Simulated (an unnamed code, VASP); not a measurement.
**Two plane-wave programs on TiO2**

File INCAR:

```
SYSTEM = TiO2
ALGO     = Normal         ! electronic algorithm
EDIFF    = 1E-6           ! SCF threshold, eV
EDIFFG   = -0.01          ! ionic threshold
ENCUT    = 600            ! plane-wave cutoff, eV
GGA      = VW             ! functional
IBRION   = 2              ! ionic algorithm
ISIF     = 3              ! what is computed and relaxed
ISMEAR   = -1             ! smearing method
LASPH    = .TRUE.         ! aspherical terms in the spheres
LCHARG   = .FALSE.        ! write CHGCAR
LREAL    = .FALSE.        ! projectors in reciprocal space
LWAVE    = .FALSE.        ! write WAVECAR
NELM     = 80             ! most SCF steps
NSW      = 60             ! ionic steps
PREC     = Accurate       ! precision mode
SIGMA    = 0.05           ! smearing width, eV
```

File KPOINTS:

```
k-points
0
G
  10 10 10
  0 0 0
```

POSCAR

```
TiO2
1.0
   -1.8921000000      1.8921000000      4.7573000000
    1.8921000000     -1.8921000000      4.7573000000
    1.8921000000      1.8921000000     -4.7573000000
Ti O
2 4
Direct
    0.7500000000      0.2500000000      0.5000000000
    0.0000000000      0.0000000000      0.0000000000
    0.7919000000      0.7919000000      0.0000000000
    0.5419000000      0.0419000000      0.5000000000
    0.9581000000      0.4581000000      0.5000000000
    0.2081000000      0.2081000000      0.0000000000
```

The input input.yaml:

```yaml
crystal:
  lattice:
    - [-1.8921, 1.8921, 4.7573]
    - [1.8921, -1.8921, 4.7573]
    - [1.8921, 1.8921, -4.7573]
  atoms:
    - { symbol: Ti, position: [0.75, 0.25, 0.5] }
    - { symbol: Ti, position: [0.0, 0.0, 0.0] }
    - { symbol: O, position: [0.7919, 0.7919, 0.0] }
    - { symbol: O, position: [0.5419, 0.0419, 0.5] }
    - { symbol: O, position: [0.9581, 0.4581, 0.5] }
    - { symbol: O, position: [0.2081, 0.2081, 0.0] }
hamiltonian:
  xc: { exchange: slater, correlation: vwn5 }
  pseudopotentials: { kind: paw }
kpoints:
  mp_grid: { grid: [10, 10, 10] }
scf:
  occupations: { method: fermi_dirac, width: 0.05 }
output:
  forces: true
  stress: true
  write_density: true
  write_potential: true
  elf: true
  volumetric_format: npy
relax:
  f_tol: 0.01
  max_steps: 40
  cell: { stress_tol: 0.05 }
```

Alike in both runs: task relaxation of cell and atoms; functional SVWN5; k mesh 10 × 10 × 10; occupations fermi-dirac, width 0.05 eV; no spin polarisation.

```csv
,VASP,unnamed code
version,VASP 6.6.1,unnamed code
potentials or method,"VASP PAW PBE potentials, release 64 (Ti_sv, O)",unnamed-code PAW
plane-wave cutoff (eV),600,420
valence electrons in the cell,48,48
```

```csv
,VASP,unnamed code,unnamed code less VASP
"gap on the k mesh at the Fermi level, each at its own relaxed structure (eV)",2.06,2.10,+0.039
relaxed volume (Å³/atom),11.04,11.01,-0.029
relaxed length of the cell vector where the two differ most in proportion (Å),5.418,5.416,-0.0016
```

VASP's potentials were made for PBE, not for SVWN5.

Noted on the unnamed code's run: the plane-wave basis is chosen anew once the cell has moved, so the energies of steps on either side of that aren't comparable.

Cost of the runs:

|  | VASP | unnamed code |
| --- | --- | --- |
| wall time | not given | 27 s |
| run on | 1 core | 2 threads |
| processor | Intel Xeon 6975P-C (Granite Rapids) | Intel Xeon 6975P-C (Granite Rapids) |
| launch command | `mpirun -np 1 vasp_std > vasp.out` | `dft run input.yaml --threads 2 --pin off --max-ram 5120MiB --backend cpu --events-out ev --progress --plain --runs-dir out` |

Each time is that of a single run on a shared host, so it is rough. The unnamed code's time covers its whole relaxation, of 8 steps. The unnamed code was a development build. These times show the scale of the cost.
